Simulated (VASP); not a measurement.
# CdAg (P1) in VASP: a series of runs

CdAg is run at these levels: LDA; tasks: single point.

Program: VASP 6.6.1. These are calculated values, not measurements. Logs are shortened: lines on timing, memory, paths and dates and some standing lists are left out, and cuts for length are marked.

## (1) The cell of the first run

The typed cell holds 8 atoms: a = 10.067 Å, b = 10.067 Å, c = 5.034 Å, α = 34.52°, β = 34.52°, γ = 34.52°.

## (2) Single point, LDA

Input file INCAR:

```
PREC = Accurate ; ENCUT = 400
EDIFF = 1E-6 ; ISMEAR = -1
SIGMA = 0.1 ; LREAL = False
LASPH = True ; NELM = 120
ALGO = Normal ; ISIF = 2
LWAVE = False ; LCHARG = False
GGA = CA ; NBANDS = 56
GGA_COMPAT = False
```

Input file KPOINTS:

```
Automatic mesh
0
Gamma
  2 2 3
```

Input file POSCAR:

```
CdAg
1.0
    2.9870650000      1.7245830000      9.4580330000
   -2.9870650000      1.7245830000      9.4580330000
    0.0000000000     -1.7245830000      4.7290170000
Cd Ag
4 4
Direct
    0.2427298810      0.2460070109      0.5250030501
    0.2518534009      0.7507548309      0.4972344690
    0.7447336957      0.2562140284      0.5017783598
    0.7550422172      0.7509221194      0.4864477347
   -0.0030174986     -0.0000855236      0.0113062581
    0.0042092034      0.5092491004     -0.0160749225
    0.4994623915     -0.0108572701      0.0160897365
    0.5081725559      0.4878951264      0.0020488383
```

Potentials or basis: VASP PAW LDA potentials, release 64 (Cd, Ag).

Command:

```
$ cat potpaw_LDA.64/Cd/POTCAR potpaw_LDA.64/Ag/POTCAR > POTCAR
$ mpirun -np 1 vasp_std > vasp.out
```

OUTCAR:

```text
PREC = Accurate
   ENCUT = 400
   EDIFF = 1E-6
   ISMEAR = -1
   LREAL = False
   LASPH = True
   NELM = 120
   ISIF = 2
   GGA = CA

 ion  position               nearest neighbor table
   1  0.243  0.246  0.525-   5 2.89   7 2.91   8 2.93   6 2.93   2 2.93   6 2.93   3 2.95   4 2.97
                             7 2.99   4 3.01   3 3.03   2 3.04
   2  0.252  0.751  0.497-   7 2.86   6 2.87   5 2.91   8 2.93   1 2.93   3 2.95   5 2.95   4 2.96
                             8 2.98   4 3.01   3 3.02   1 3.04
   3  0.745  0.256  0.502-   8 2.85   8 2.91   5 2.93   1 2.95   2 2.95   5 2.95   4 2.98   6 2.99
                             7 2.99   4 2.99   2 3.02   1 3.03
   4  0.755  0.751  0.486-   6 2.87   7 2.91   5 2.92   7 2.92   6 2.96   2 2.96   1 2.97   8 2.97
                             3 2.98   3 2.99   1 3.01   2 3.01
   5  0.997  1.000  0.011-   1 2.89   2 2.91   8 2.92   6 2.92   4 2.92   3 2.93   3 2.95   2 2.95
                             7 2.99   7 2.99   6 3.06   8 3.06
   6  0.004  0.509  0.984-   2 2.87   4 2.87   5 2.92   1 2.93   1 2.93   7 2.94   4 2.96   8 2.97
                             3 2.99   8 3.00   7 3.04   5 3.06
   7  0.499  0.989  0.016-   2 2.86   1 2.91   4 2.91   4 2.92   6 2.94   8 2.97   1 2.99   5 2.99
                             5 2.99   3 2.99   8 3.00   6 3.04
   8  0.508  0.488  0.002-   3 2.85   3 2.91   5 2.92   1 2.93   2 2.93   4 2.97   7 2.97   6 2.97
                             2 2.98   7 3.00   6 3.00   5 3.06

  LATTYP: Found a base centered monoclinic cell.
 ALAT       =    10.3474980000
 B/A-ratio  =     0.5773501962
 C/A-ratio  =     0.4864620891
 COS(beta)  =    -0.3426099561

  Lattice vectors:

 A1 = (   2.9870650000,   5.1737490000,  -0.0000010000)
 A2 = (  -2.9870650000,   5.1737490000,  -0.0000010000)
 A3 = (   0.0000000000,  -1.7245830000,   4.7290170000)

Analysis of symmetry for initial positions (statically):
=====================================================================
 Subroutine PRICEL returns:
 Original cell was already a primitive cell.

 Routine SETGRP: Setting up the symmetry group for a
 base centered monoclinic supercell.

 Subroutine GETGRP returns: Found  1 space group operations
 (whereof  1 operations were pure point group operations)
 out of a pool of  4 trial point group operations.

The static configuration has the point symmetry C_1 .

Analysis of symmetry for dynamics (positions and initial velocities):
=====================================================================
 Subroutine PRICEL returns:
 Original cell was already a primitive cell.

 Routine SETGRP: Setting up the symmetry group for a
 base centered monoclinic supercell.

 Subroutine GETGRP returns: Found  1 space group operations
 (whereof  1 operations were pure point group operations)
 out of a pool of  4 trial point group operations.

The dynamic configuration has the point symmetry C_1 .

 Subroutine INISYM returns: Found  1 space group operations
 (whereof  1 operations are pure point group operations),
 and found     1 'primitive' translations

----------------------------------------------------------------------------------------

                                     Primitive cell

  volume of cell :     146.1675

  direct lattice vectors                    reciprocal lattice vectors
     2.987065000  1.724583000  9.458033000     0.167388390  0.096641726  0.035243409
    -2.987065000  1.724583000  9.458033000    -0.167388390  0.096641726  0.035243409
     0.000000000 -1.724583000  4.729017000     0.000000000 -0.386566865  0.070486817

  length of vectors
    10.067329937 10.067329937  5.033665494     0.196470339  0.196470339  0.392940622

  position of ions in fractional coordinates (direct lattice)
     0.242729881  0.246007011  0.525003050
     0.251853401  0.750754831  0.497234469
     0.744733696  0.256214028  0.501778360
     0.755042217  0.750922119  0.486447735
     0.996982501  0.999914476  0.011306258
     0.004209203  0.509249100  0.983925077
     0.499462392  0.989142730  0.016089736
     0.508172556  0.487895126  0.002048838

  ion indices of the primitive-cell ions
   primitive index   ion index
                 1           1
                 2           2
                 3           3
                 4           4
                 5           5
                 6           6
                 7           7
                 8           8

----------------------------------------------------------------------------------------

 KPOINTS: Automatic mesh

Automatic generation of k-mesh.
 Grid dimensions read from file:
 generate k-points for:    2    2    3

 Generating k-lattice:

  Cartesian coordinates                     Fractional coordinates (reciprocal lattice)
     0.083694195  0.048320863  0.017621704     0.500000000  0.000000000 -0.000000000
    -0.083694195  0.048320863  0.017621704     0.000000000  0.500000000 -0.000000000
     0.000000000 -0.128855622  0.023495606     0.000000000  0.000000000  0.333333333

  Length of vectors
     0.098235169  0.098235169  0.130980207

  Shift w.r.t. Gamma in fractional coordinates (k-lattice)
     0.000000000  0.000000000  0.000000000

 Subroutine IBZKPT returns following result:
 ===========================================

 Found      8 irreducible k-points:

 Following reciprocal coordinates:
            Coordinates               Weight
  0.000000  0.000000  0.000000      1.000000
  0.500000  0.000000  0.000000      1.000000
  0.000000  0.500000  0.000000      1.000000
  0.500000  0.500000  0.000000      1.000000
  0.000000  0.000000  0.333333      2.000000
  0.500000  0.000000  0.333333      2.000000
  0.000000  0.500000 -0.333333      2.000000
  0.500000  0.500000  0.333333      2.000000
   k-points           NKPTS =      8   k-points in BZ     NKDIM =      8   number of bands    NBANDS=     56
   number of dos      NEDOS =    301   number of ions     NIONS =      8
   total plane-waves  NPLWV = 176400
   dimension x,y,z NGX =    70 NGY =   70 NGZ =   36
   dimension x,y,z NGXF=   140 NGYF=  140 NGZF=   72
   ions per type =               4   4
   NGX,Y,Z   is equivalent  to a cutoff of  11.56, 11.56, 11.89 a.u.
   NGXF,Y,Z  is equivalent  to a cutoff of  23.12, 23.12, 23.78 a.u.
 SYSTEM =  unknown system
   PREC   = accura    normal or accurate (medium, high low for compatibility)
   ISTART =      0    job   : 0-new  1-cont  2-samecut
   ICHARG =      2    charge: 1-file 2-atom 10-const
   ISPIN  =      1    spin polarized calculation?
   LNONCOLLINEAR =      F non collinear calculations
   LSORBIT =      F    spin-orbit coupling
   LASPH  =      T    aspherical Exc in radial PAW
   ENCUT  =  400.0 eV  29.40 Ry    5.42 a.u.  16.42 16.42  8.21*2*pi/ulx,y,z
   NELM   =    120;   NELMIN=  2; NELMDL= -5     # of ELM steps
   EDIFF  = 0.1E-05   stopping-criterion for ELM
   LREAL  =      F    real-space projection
   EDIFFG = 0.1E-04   stopping-criterion for IOM
   NSW    =      0    number of steps for IOM
   IBRION =     -1    ionic relax: 0-MD 1-quasi-New 2-CG
   NFREE  =      0    steps in history (QN), initial steepest desc. (CG)
   ISIF   =      2    stress and relaxation
   ISYM   =      2    0-nonsym 1-usesym 2-fastsym
   POTIM  = 0.5000    time-step for ionic-motion
   TEBEG  =    0.0;   TEEND  =   0.0 temperature during run
   PSTRESS=    0.0 pullay stress
   NELECT =      92.0000    total number of electrons
   NUPDOWN=      -1.0000    fix difference up-down
   EMIN   =  10.00;   EMAX   =-10.00  energy-range for DOS
   EFERMI =   0.00;   METHOD = LEGACY
   ISMEAR =    -1;   SIGMA  =   0.10  broadening in eV -4-tet -1-fermi 0-gaus
   EFERMI_NEDOS =   21; number of points for ismear=-14 and -15
   IALGO  =     38    algorithm
   IMIX   =      4    mixing-type and parameters
     AMIX     =   0.40;   BMIX     =  1.00
     AMIX_MAG =   1.60;   BMIX_MAG =  1.00
  volume/ion in A,a.u.               =      18.27       123.30
  Fermi-wavevector in a.u.,A,eV,Ry     =   1.402988  2.651262 26.781355  1.968374
  Thomas-Fermi vector in A             =   2.525694
   LORBIT       =      0    0 simple, 1 ext, 2 COOP (PROOUT), +10 PAW based schemes
   GGA     = CA    functional components
   LHFCALC =     F    Hartree Fock is set to
   AEXX    =    0.0000 exact exchange contribution
   IVDW    =     0    specifies the selected vdW correction
   LEPSILON=     F    determine dielectric tensor
   LRPA    =     F    only Hartree local field effects (RPA)
 non-spin polarized calculation
  energy-cutoff  :      400.00
  volume of cell :      146.17
 maximum number of plane-waves:      2669
 NGX is ok and might be reduce to    70
   NGX = 33   NGY = 33   NGZ = 17

 number of electron      92.0000011 magnetization

 Free energy of the ion-electron system (eV)
  ---------------------------------------------------
  ext. energy  EPLUGINS =         0.00000000
  ---------------------------------------------------
  free energy    TOTEN  =       -21.57453054 eV

  energy without entropy =      -21.46840031  energy(sigma->0) =      -21.52146543

 E-fermi :   5.2852     XC(G=0): -12.2452

 val. band max:        5.2587030231   @ k =   0.5000   0.0000   0.3333
 cond. band min:       5.8753108818   @ k =   0.0000   0.0000   0.0000
 fundamental gap:      0.6166078587
 Fermi energy:         5.2852429723

 k-point     1 :       0.0000    0.0000    0.0000
  band No.  band energies     occupation
      1      -4.2040      2.00000
      2      -4.1370      2.00000
      3      -4.1330      2.00000
      4      -4.0152      2.00000
      5      -3.8881      2.00000
      6      -3.6901      2.00000
[... 48 lines left out ...]
     55      10.0846      0.00000
     56      13.9407      0.00000

 k-point     2 :       0.5000    0.0000    0.0000
  band No.  band energies     occupation
      1      -3.8782      2.00000
      2      -3.8556      2.00000
      3      -3.7038      2.00000
      4      -3.6683      2.00000
      5      -3.5916      2.00000
      6      -3.5802      2.00000
[... 347 lines left out ...]
  band No.  band energies     occupation
      1      -4.1201      2.00000
      2      -4.0958      2.00000
      3      -4.0857      2.00000
      4      -3.9118      2.00000
      5      -3.7875      2.00000
      6      -3.7834      2.00000
[... 48 lines left out ...]
     55      13.4391      0.00000
     56      13.4855      0.00000

------------------------ aborting loop because EDIFF is reached ----------------------------------------

  FORCE on cell =-STRESS in cart. coord.  units (eV):
  Direction    XX          YY          ZZ          XY          YZ          ZX
  --------------------------------------------------------------------------------------
  -------------------------------------------------------------------------------------
  Total       -1.7664581     -3.0652406     -7.6404444     -0.0203604      2.2915381     -0.0283715
  in kB      -19.3625723    -33.5988404    -83.7487501     -0.2231750     25.1181003     -0.3109867
  external PRESSURE =     -45.5700543 kB  Pullay stress =       0.0000000 kB

 VOLUME and BASIS-vectors are now :
 -----------------------------------------------------------------------------
  energy-cutoff  :      400.00
  volume of cell :      146.17
      direct lattice vectors                 reciprocal lattice vectors
     2.987065000  1.724583000  9.458033000     0.167388390  0.096641726  0.035243409
    -2.987065000  1.724583000  9.458033000    -0.167388390  0.096641726  0.035243409
     0.000000000 -1.724583000  4.729017000     0.000000000 -0.386566865  0.070486817

 POSITION                                       TOTAL-FORCE (eV/Angst)
 -----------------------------------------------------------------------------------
     -0.00979     -0.06254      7.10524         0.051671      0.207208     -0.035097
     -1.49025      0.87156     11.83413         0.054415     -0.060122     -0.016799
      1.45924      0.86086     11.83991         0.080529     -0.056338     -0.059835
      0.01231      1.75824     16.54388        -0.076591     -0.098089      0.043595
     -0.00876      3.42432     18.94019         0.030301      0.077051     -0.061064
     -1.50859     -0.81136      9.50930         0.120514     -0.126599     -0.138024
     -1.46271      2.53948     14.15536        -0.101254      0.082899      0.149019
      0.06057      1.71427      9.43053        -0.159585     -0.026011      0.118208
 -----------------------------------------------------------------------------------
    total drift:                                0.000234     -0.000061     -0.000221

  FREE ENERGIE OF THE ION-ELECTRON SYSTEM (eV)
  ---------------------------------------------------
  free  energy   TOTEN  =       -21.5745305442 eV

  energy  without entropy=      -21.4684003136  energy(sigma->0) =      -21.52146543
```

Run time: 1.8 min. Hardware: 1 thread of AMD EPYC 7R43 (Zen 3), shared host; peak memory 0.28 GiB.

What came out:

```yaml
Free_energy: -21.5745 eV
Pressure: -4.6 GPa
Largest_force: 0.223 eV/Å
Band_gap_on_the_k_mesh: zero (bands 46 and 47 overlap by 1.51 eV)
```

Forces in eV/Å, atoms in the order of the input:
```
Cd   0.052  0.207 -0.035
Cd   0.054 -0.060 -0.017
Cd   0.081 -0.056 -0.060
Cd  -0.077 -0.098  0.044
Ag   0.030  0.077 -0.061
Ag   0.121 -0.127 -0.138
Ag  -0.101  0.083  0.149
Ag  -0.160 -0.026  0.118
```

Caveat: the k points lie up to 0.62 Å⁻¹ apart, too coarse for converged energies and pressures of a metal.

(Continued in part 2 of 2.)
